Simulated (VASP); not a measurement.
A run of VASP 6.6.1:

File POSCAR:

```
ZnS
1.0
    3.8439674546      0.0000000000      0.0000000000
   -1.9219837273      3.3289734670      0.0000000000
    0.0000000000      0.0000000000      6.3082053805
Zn S
2 2
Direct
    0.3333333333      0.6666666667      0.0053045773
    0.6666666667      0.3333333333      0.5053045773
    0.3333333333      0.6666666667      0.3796954227
    0.6666666667      0.3333333333      0.8796954227
```

Contents of INCAR.step1:

```
PREC = Accurate ; ENCUT = 550
ISMEAR = 0 ; SIGMA = 0.01
LREAL = False ; LASPH = True
NELM = 120 ; NBANDS = 26
GGA = PE ; ALGO = Normal
EDIFF = 1E-5 ; LWAVE = True
LCHARG = False ; GGA_COMPAT = False
```

Contents of INCAR.step2:

```
PREC = Accurate ; ENCUT = 550
EDIFF = 1E-6 ; ISMEAR = 0
SIGMA = 0.01 ; LREAL = False
LASPH = True ; NELM = 120
ALGO = Normal ; ISIF = 2
LWAVE = False ; LCHARG = False
METAGGA = R2SCAN ; LMIXTAU = True
NBANDS = 26 ; ISTART = 1
GGA_COMPAT = False
```

File KPOINTS:

```
Automatic mesh
0
Gamma
  6 6 4
```

Potentials or basis: VASP PAW PBE potentials, release 64 (Zn, S).

Run with:

```bash
$ cat potpaw_PBE.64/Zn/POTCAR potpaw_PBE.64/S/POTCAR > POTCAR
$ cp INCAR.step1 INCAR
$ mpirun -np 1 vasp_std > vasp.out
$ cp INCAR.step2 INCAR
$ mpirun -np 1 vasp_std > vasp.out
```

Hardware: 1 thread of Intel(R) Xeon(R) Processor (Emerald Rapids) (shared host).

**Question.** How long does it take, and how much memory?

**Answer.** Wall time 3.7 min on 1 thread of Intel(R) Xeon(R) Processor (Emerald Rapids) (shared host), peak memory 0.22 GiB. Counts: k points 21.
